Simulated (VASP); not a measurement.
# Bi3Mo (Fm-3m) in VASP: notebook

Bi3Mo is run at these levels: PBE; tasks: single point.

All numbers are computed with VASP 6.6.1; they aren't measurements. Logs are shortened: lines on timing, memory, paths and dates and some standing lists are left out, and cuts for length are marked.

## Step 1: The cell of the first run

It takes space group Fm-3m (No. 225, cubic). The conventional cell has a = 7.442 Å, b = 7.442 Å, c = 7.442 Å, α = 90.00°, β = 90.00°, γ = 90.00°. Within 4.2 Å of Bi (site symmetry -43m) lie 10 Bi at 3.22 to 3.72 Å and 4 Mo at 3.22 Å. Bi (site symmetry m-3m) has 8 Bi at 3.22 Å and 6 Mo at 3.72 Å within 4.2 Å. Mo (site symmetry m-3m) has 14 Bi at 3.22 to 3.72 Å within 4.2 Å.

The cell was generated, and may not be a known phase.

## Step 2: Single point, PBE

Input file INCAR:

```
  PREC = Accurate
  ENCUT = 500
  EDIFF = 1E-6
  ISMEAR = 0
  SIGMA = 0.1
  LREAL = F
  LASPH = T
  NELM = 120
  ALGO = Normal
  ISIF = 2
  LWAVE = F
  LCHARG = F
  GGA = PE
  NBANDS = 38
  GGA_COMPAT = F
```

Input file KPOINTS:

```
Automatic mesh
0
Gamma
  4 4 4
```

Input file POSCAR:

```
Bi3Mo
1.0
    0.0000000000      3.7208953600      3.7208953600
    3.7208953600      0.0000000000      3.7208953600
    3.7208953600      3.7208953600      0.0000000000
Bi Mo
3 1
Direct
    0.2500000000      0.2500000000      0.2500000000
    0.7500000000      0.7500000000      0.7500000000
    0.5000000000      0.5000000000      0.5000000000
    0.0000000000      0.0000000000      0.0000000000
```

Potentials or basis: VASP PAW PBE potentials, release 64 (Bi_d, Mo_sv).

Command:

```sh
> cat potpaw_PBE.64/Bi_d/POTCAR potpaw_PBE.64/Mo_sv/POTCAR > POTCAR
> mpirun -np 1 vasp_std > vasp.out
```

OUTCAR:

```text
PREC = Accurate
   ENCUT = 500
   EDIFF = 1E-6
   ISMEAR = 0
   LREAL = F
   LASPH = T
   NELM = 120
   ISIF = 2
   GGA = PE

 ion  position               nearest neighbor table
   1  0.250  0.250  0.250-   4 3.22   4 3.22   4 3.22   3 3.22   4 3.22   3 3.22   3 3.22   3 3.22
                             2 3.72   2 3.72   2 3.72   2 3.72   2 3.72   2 3.72
   2  0.750  0.750  0.750-   3 3.22   3 3.22   3 3.22   3 3.22   4 3.22   4 3.22   4 3.22   4 3.22
                             1 3.72   1 3.72   1 3.72   1 3.72   1 3.72   1 3.72
   3  0.500  0.500  0.500-   1 3.22   1 3.22   1 3.22   1 3.22   2 3.22   2 3.22   2 3.22   2 3.22

   4  0.000  0.000  0.000-   2 3.22   2 3.22   2 3.22   1 3.22   2 3.22   1 3.22   1 3.22   1 3.22

  LATTYP: Found a face centered cubic cell.
 ALAT       =     7.4417907200

  Lattice vectors:

 A1 = (   0.0000000000,   3.7208953600,   3.7208953600)
 A2 = (   3.7208953600,   0.0000000000,   3.7208953600)
 A3 = (   3.7208953600,   3.7208953600,   0.0000000000)

Analysis of symmetry for initial positions (statically):
=====================================================================
 Subroutine PRICEL returns:
 Original cell was already a primitive cell.

 Routine SETGRP: Setting up the symmetry group for a
 face centered cubic supercell.

 Subroutine GETGRP returns: Found 48 space group operations
 (whereof 48 operations were pure point group operations)
 out of a pool of 48 trial point group operations.

The static configuration has the point symmetry O_h .

Analysis of symmetry for dynamics (positions and initial velocities):
=====================================================================
 Subroutine PRICEL returns:
 Original cell was already a primitive cell.

 Routine SETGRP: Setting up the symmetry group for a
 face centered cubic supercell.

 Subroutine GETGRP returns: Found 48 space group operations
 (whereof 48 operations were pure point group operations)
 out of a pool of 48 trial point group operations.

The dynamic configuration has the point symmetry O_h .

 Subroutine INISYM returns: Found 48 space group operations
 (whereof 48 operations are pure point group operations),
 and found     1 'primitive' translations

----------------------------------------------------------------------------------------

                                     Primitive cell

  volume of cell :     103.0321

  direct lattice vectors                    reciprocal lattice vectors
     0.000000000  3.720895360  3.720895360    -0.134376259  0.134376259  0.134376259
     3.720895360  0.000000000  3.720895360     0.134376259 -0.134376259  0.134376259
     3.720895360  3.720895360  0.000000000     0.134376259  0.134376259 -0.134376259

  length of vectors
     5.262140682  5.262140682  5.262140682     0.232746509  0.232746509  0.232746509

  position of ions in fractional coordinates (direct lattice)
     0.250000000  0.250000000  0.250000000
     0.750000000  0.750000000  0.750000000
     0.500000000  0.500000000  0.500000000
     0.000000000  0.000000000  0.000000000

  ion indices of the primitive-cell ions
   primitive index   ion index
                 1           1
                 2           2
                 3           3
                 4           4

----------------------------------------------------------------------------------------

 KPOINTS: Automatic mesh

Automatic generation of k-mesh.
 Grid dimensions read from file:
 generate k-points for:    4    4    4

 Generating k-lattice:

  Cartesian coordinates                     Fractional coordinates (reciprocal lattice)
    -0.033594065  0.033594065  0.033594065     0.250000000  0.000000000  0.000000000
     0.033594065 -0.033594065  0.033594065     0.000000000  0.250000000  0.000000000
     0.033594065  0.033594065 -0.033594065     0.000000000  0.000000000  0.250000000

  Length of vectors
     0.058186627  0.058186627  0.058186627

  Shift w.r.t. Gamma in fractional coordinates (k-lattice)
     0.000000000  0.000000000  0.000000000

 Subroutine IBZKPT returns following result:
 ===========================================

 Found      8 irreducible k-points:

 Following reciprocal coordinates:
            Coordinates               Weight
  0.000000  0.000000  0.000000      1.000000
  0.250000  0.000000  0.000000      8.000000
  0.500000  0.000000  0.000000      4.000000
  0.250000  0.250000  0.000000      6.000000
  0.500000  0.250000  0.000000     24.000000
 -0.250000  0.250000  0.000000     12.000000
  0.500000  0.500000  0.000000      3.000000
 -0.250000  0.500000  0.250000      6.000000
   k-points           NKPTS =      8   k-points in BZ     NKDIM =      8   number of bands    NBANDS=     38
   number of dos      NEDOS =    301   number of ions     NIONS =      4
   total plane-waves  NPLWV =  64000
   dimension x,y,z NGX =    40 NGY =   40 NGZ =   40
   dimension x,y,z NGXF=    80 NGYF=   80 NGZF=   80
   ions per type =               3   1
   NGX,Y,Z   is equivalent  to a cutoff of  12.64, 12.64, 12.64 a.u.
   NGXF,Y,Z  is equivalent  to a cutoff of  25.27, 25.27, 25.27 a.u.
 SYSTEM =  unknown system
   PREC   = accura    normal or accurate (medium, high low for compatibility)
   ISTART =      0    job   : 0-new  1-cont  2-samecut
   ICHARG =      2    charge: 1-file 2-atom 10-const
   ISPIN  =      1    spin polarized calculation?
   LNONCOLLINEAR =      F non collinear calculations
   LSORBIT =      F    spin-orbit coupling
   LASPH  =      T    aspherical Exc in radial PAW
   ENCUT  =  500.0 eV  36.75 Ry    6.06 a.u.   9.59  9.59  9.59*2*pi/ulx,y,z
   NELM   =    120;   NELMIN=  2; NELMDL= -5     # of ELM steps
   EDIFF  = 0.1E-05   stopping-criterion for ELM
   LREAL  =      F    real-space projection
   EDIFFG = 0.1E-04   stopping-criterion for IOM
   NSW    =      0    number of steps for IOM
   IBRION =     -1    ionic relax: 0-MD 1-quasi-New 2-CG
   NFREE  =      0    steps in history (QN), initial steepest desc. (CG)
   ISIF   =      2    stress and relaxation
   ISYM   =      2    0-nonsym 1-usesym 2-fastsym
   POTIM  = 0.5000    time-step for ionic-motion
   TEBEG  =    0.0;   TEEND  =   0.0 temperature during run
   PSTRESS=    0.0 pullay stress
   NELECT =      59.0000    total number of electrons
   NUPDOWN=      -1.0000    fix difference up-down
   EMIN   =  10.00;   EMAX   =-10.00  energy-range for DOS
   EFERMI =   0.00;   METHOD = LEGACY
   ISMEAR =     0;   SIGMA  =   0.10  broadening in eV -4-tet -1-fermi 0-gaus
   EFERMI_NEDOS =   21; number of points for ismear=-14 and -15
   IALGO  =     38    algorithm
   IMIX   =      4    mixing-type and parameters
     AMIX     =   0.40;   BMIX     =  1.00
     AMIX_MAG =   1.60;   BMIX_MAG =  1.00
  volume/ion in A,a.u.               =      25.76       173.82
  Fermi-wavevector in a.u.,A,eV,Ry     =   1.359465  2.569016 25.145542  1.848145
  Thomas-Fermi vector in A             =   2.486211
   LORBIT       =      0    0 simple, 1 ext, 2 COOP (PROOUT), +10 PAW based schemes
   GGA     = PE    functional components
   LHFCALC =     F    Hartree Fock is set to
   AEXX    =    0.0000 exact exchange contribution
   IVDW    =     0    specifies the selected vdW correction
   LEPSILON=     F    determine dielectric tensor
   LRPA    =     F    only Hartree local field effects (RPA)
 non-spin polarized calculation
 Gauss-broadening in eV      SIGMA  =   0.10
  energy-cutoff  :      500.00
  volume of cell :      103.03
 maximum number of plane-waves:      2685
 NGX is ok and might be reduce to    40

 number of electron      59.0000023 magnetization

 Free energy of the ion-electron system (eV)
  ---------------------------------------------------
  ext. energy  EPLUGINS =         0.00000000
  ---------------------------------------------------
  free energy    TOTEN  =       -19.39338604 eV

  energy without entropy =      -19.35125961  energy(sigma->0) =      -19.37232283

 E-fermi :   9.2623     XC(G=0): -11.1049

 val. band max:        9.2362147632   @ k =  -0.2500   0.5000   0.2500
 cond. band min:       9.3097060264   @ k =  -0.2500   0.2500   0.0000
 fundamental gap:      0.0734912632
 Fermi energy:         9.2623421767

 k-point     1 :       0.0000    0.0000    0.0000
  band No.  band energies     occupation
      1     -51.4989      2.00000
      2     -25.5750      2.00000
      3     -25.5750      2.00000
      4     -25.5750      2.00000
      5     -14.0844      2.00000
      6     -14.0844      2.00000
[... 30 lines left out ...]
     37      12.0872      0.00000
     38      15.6855      0.00000

 k-point     2 :       0.2500    0.0000    0.0000
  band No.  band energies     occupation
      1     -51.4988      2.00000
      2     -25.5755      2.00000
      3     -25.5751      2.00000
      4     -25.5751      2.00000
      5     -14.0890      2.00000
      6     -14.0890      2.00000
[... 30 lines left out ...]
     37      15.0984      0.00000
     38      16.1098      0.00000

 k-point     3 :       0.5000    0.0000    0.0000
  band No.  band energies     occupation
      1     -51.4988      2.00000
      2     -25.5759      2.00000
      3     -25.5751      2.00000
      4     -25.5751      2.00000
      5     -14.0937      2.00000
      6     -14.0937      2.00000
[... 30 lines left out ...]
     37      14.3871      0.00000
     38      14.3871      0.00000

 k-point     4 :       0.2500    0.2500    0.0000
  band No.  band energies     occupation
      1     -51.4988      2.00000
      2     -25.5755      2.00000
      3     -25.5751      2.00000
      4     -25.5751      2.00000
      5     -14.0919      2.00000
      6     -14.0919      2.00000
[... 30 lines left out ...]
     37      14.1116      0.00000
     38      15.5191      0.00000

 k-point     5 :       0.5000    0.2500    0.0000
  band No.  band energies     occupation
      1     -51.4988      2.00000
      2     -25.5758      2.00000
      3     -25.5753      2.00000
      4     -25.5751      2.00000
      5     -14.0960      2.00000
      6     -14.0925      2.00000
[... 30 lines left out ...]
     37      14.2833      0.00000
     38      15.4002      0.00000

 k-point     6 :      -0.2500    0.2500    0.0000
  band No.  band energies     occupation
      1     -51.4988      2.00000
      2     -25.5756      2.00000
      3     -25.5753      2.00000
      4     -25.5751      2.00000
      5     -14.0930      2.00000
      6     -14.0900      2.00000
[... 30 lines left out ...]
     37      13.8197      0.00000
     38      16.0889      0.00000

 k-point     7 :       0.5000    0.5000    0.0000
  band No.  band energies     occupation
      1     -51.4988      2.00000
      2     -25.5760      2.00000
      3     -25.5752      2.00000
      4     -25.5752      2.00000
      5     -14.0983      2.00000
      6     -14.0983      2.00000
[... 30 lines left out ...]
     37      14.1286      0.00000
     38      15.2964      0.00000

 k-point     8 :      -0.2500    0.5000    0.2500
  band No.  band energies     occupation
      1     -51.4988      2.00000
      2     -25.5756      2.00000
      3     -25.5756      2.00000
      4     -25.5752      2.00000
      5     -14.0977      2.00000
      6     -14.0868      2.00000
[... 30 lines left out ...]
     37      15.0344      0.00000
     38      15.8627      0.00000

------------------------ aborting loop because EDIFF is reached ----------------------------------------

  FORCE on cell =-STRESS in cart. coord.  units (eV):
  Direction    XX          YY          ZZ          XY          YZ          ZX
  --------------------------------------------------------------------------------------
  -------------------------------------------------------------------------------------
  Total       -0.1841490     -0.1841490     -0.1841490     -0.0000000     -0.0000000      0.0000000
  in kB       -2.8635685     -2.8635685     -2.8635685     -0.0000000     -0.0000000      0.0000000
  external PRESSURE =      -2.8635685 kB  Pullay stress =       0.0000000 kB

 VOLUME and BASIS-vectors are now :
 -----------------------------------------------------------------------------
  energy-cutoff  :      500.00
  volume of cell :      103.03
      direct lattice vectors                 reciprocal lattice vectors
     0.000000000  3.720895360  3.720895360    -0.134376259  0.134376259  0.134376259
     3.720895360  0.000000000  3.720895360     0.134376259 -0.134376259  0.134376259
     3.720895360  3.720895360  0.000000000     0.134376259  0.134376259 -0.134376259

 POSITION                                       TOTAL-FORCE (eV/Angst)
 -----------------------------------------------------------------------------------
      1.86045      1.86045      1.86045         0.000000      0.000000     -0.000000
      5.58134      5.58134      5.58134        -0.000000     -0.000000      0.000000
      3.72090      3.72090      3.72090         0.000000     -0.000000      0.000000
      0.00000      0.00000      0.00000         0.000000     -0.000000      0.000000
 -----------------------------------------------------------------------------------
    total drift:                               -0.000000      0.000000      0.000000

  FREE ENERGIE OF THE ION-ELECTRON SYSTEM (eV)
  ---------------------------------------------------
  free  energy   TOTEN  =       -19.3933860374 eV

  energy  without entropy=      -19.3512596139  energy(sigma->0) =      -19.37232283
```

It took 29 s on 1 thread of Intel Xeon (Emerald Rapids), shared host; peak memory 0.24 GiB.

Results:

- Free energy: -19.3934 eV
- Pressure: -0.3 GPa
- Band gap on the k mesh: zero (an odd number of electrons rules out a gap without spin polarisation)

Levels at points of the mesh, in eV from the Fermi level:
| k point | band 25 | band 26 | band 27 | band 28 | band 29 | band 30 | band 31 | band 32 | band 33 | band 34 |
| --- | --- | --- | --- | --- | --- | --- | --- | --- | --- | --- |
| (0.00, 0.00, 0.00) | -3.48 | -2.30 | -2.30 | -2.30 | -0.64 | -0.64 | 1.02 | 1.02 | 1.02 | 2.11 |
| (0.50, 0.00, 0.00) | -3.42 | -1.75 | -1.75 | -0.85 | -0.85 | 0.39 | 0.41 | 1.05 | 1.05 | 2.59 |
| (0.50, 0.50, 0.00) | -3.61 | -1.01 | -1.01 | -0.39 | -0.15 | 0.47 | 0.49 | 2.54 | 2.97 | 2.97 |

Caveat: the k points lie up to 0.37 Å⁻¹ apart, too coarse for converged energies and pressures of a metal; spin-orbit coupling is left out, which moves the levels of the heavy elements.

## Step 3: Single point, PBE, collinear spin

Input file INCAR:

```
PREC     = Accurate       # precision mode
ENCUT    = 500            # plane-wave cutoff, eV
EDIFF    = 1E-6           # SCF threshold, eV
ISMEAR   = 0              # smearing method
SIGMA    = 0.1            # smearing width, eV
LREAL    = False          # projectors in reciprocal space
LASPH    = True           # aspherical terms in the spheres
NELM     = 200            # most SCF steps
ALGO     = Normal         # electronic algorithm
ISIF     = 2              # what is computed and relaxed
LWAVE    = False          # write WAVECAR
LCHARG   = True           # write CHGCAR
ISPIN    = 2              # spin polarisation
MAGMOM   = 0 0 0 1        # initial moments
LORBIT   = 11             # projections on sites
LMAXMIX  = 4              # l up to which the mixer works
GGA      = PE             # functional
LELF     = True           # ELF
LVHAR    = True         
NBANDS   = 42             # bands
GGA_COMPAT= False
```

KPOINTS is that of step 2.

POSCAR is that of step 2.

Potentials or basis: VASP PAW PBE potentials, release 64 (Bi_d, Mo_sv).

Command:

```sh
> cat potpaw_PBE.64/Bi_d/POTCAR potpaw_PBE.64/Mo_sv/POTCAR > POTCAR
> mpirun -np 1 vasp_std > vasp.out
```

Run time: 73 s. Hardware: 1 thread of Intel Xeon (Emerald Rapids), shared host; peak memory 0.3 GiB.

Results (log left out):

```
Free energy                                           : -19.4311 eV
Pressure                                              : -0.1 GPa
Band gap on the k mesh                                : zero (filled and empty bands overlap)
Net moment                                            : 1.03 μB per cell
Site moments                                          : Bi -0.01, -0.03 (each value once); Mo +0.88 μB
Valence electrons inside the program's atomic spheres : Bi 12.82, 12.76 (each value once); Mo 12.12
```

Levels at points of the mesh, in eV from the Fermi level:
Spin up:
| k point | band 28 | band 29 | band 30 | band 31 | band 32 | band 33 |
| --- | --- | --- | --- | --- | --- | --- |
| (0.00, 0.00, 0.00) | -2.24 | -0.96 | -0.96 | 0.99 | 0.99 | 0.99 |
| (0.50, 0.00, 0.00) | -1.07 | -1.07 | 0.15 | 0.43 | 0.77 | 0.77 |
| (0.50, 0.50, 0.00) | -0.73 | -0.49 | 0.21 | 0.53 | 2.57 | 2.94 |
Spin down:
```tsv
k point	band 26	band 27	band 28	band 29	band 30	band 31	band 32	band 33
(0.00, 0.00, 0.00)	-2.27	-2.27	-2.27	-0.28	-0.28	1.11	1.11	1.11
(0.50, 0.00, 0.00)	-1.70	-1.70	-0.59	-0.59	0.46	0.66	1.38	1.38
(0.50, 0.50, 0.00)	-0.80	-0.80	0.00	0.23	0.52	0.74	2.56	3.04
```

Caveat: the k points lie up to 0.37 Å⁻¹ apart, too coarse for converged energies and pressures of a metal; spin-orbit coupling is left out, which moves the levels of the heavy elements.

The gap in the log of VASP goes by the Fermi energy; the results here count the filled bands.